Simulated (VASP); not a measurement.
Wanted: the native input for a VASP 6.6.1 run.

| Quantity | Value |
| --- | --- |
| Task | single point |
| Functional | PBEsol |
| Potentials or basis | VASP PAW PBE potentials, release 64 (Cu, Au) |
| Cutoff | 520 eV |
| k mesh | 14 × 14 × 14 |
| Occupations | gaussian, width 0.1 eV |
| Spin | no spin polarisation |
| Dipole correction | no |
| Further INCAR settings | ALGO = Fast; EDIFF = 1e-06; NBANDS = 30 |

The structure of CuAu3 lies in POSCAR:

```
CuAu3
1.0
    3.8152816788      0.0000000000      0.0000000000
    0.0000000000      4.0503055389      0.0000000000
    0.0000000000      0.0000000000      4.0503055389
Cu Au
1 3
Direct
    0.0000000000      0.0000000000      0.0000000000
    0.0000000000      0.5000000000      0.5000000000
    0.5000000000      0.0000000000      0.5000000000
    0.5000000000      0.5000000000      0.0000000000
```

This cell differs from its parent crystal: uniaxial strain along a: -4.0 %, then relaxed in part.

One way to write it, as run:

INCAR

```
  ALGO = Fast
  EDIFF = 1E-6
  ENCUT = 520
  GGA = PS
  ISIF = 2
  ISMEAR = 0
  LASPH = T
  LCHARG = F
  LREAL = F
  LWAVE = F
  NBANDS = 30
  NELM = 100
  PREC = Accurate
  SIGMA = 0.1
```

KPOINTS

```
k-points
0
Gamma
  14 14 14
```

Potentials or basis: VASP PAW PBE potentials, release 64 (Cu, Au).

Launch:

```sh
$ cat potpaw_PBE.64/Cu/POTCAR potpaw_PBE.64/Au/POTCAR > POTCAR
$ mpirun -np 1 vasp_std > vasp.out
```

Results of the run:

```yaml
Pressure: 0.3 GPa
Band_gap_on_the_k_mesh: zero (bands 22 and 23 overlap by 2.04 eV)
```

Caveat: the cell differs from its parent crystal (uniaxial strain along a: -4.0 %, then relaxed in part); the PAW data sets were made with another functional, which shifts forces and pressure a little; spin-orbit coupling is left out, which moves the levels of the heavy elements.

Run time: 9 min on 1 thread of Intel Xeon 8259CL, on a shared host, peak memory 0.53 GiB.
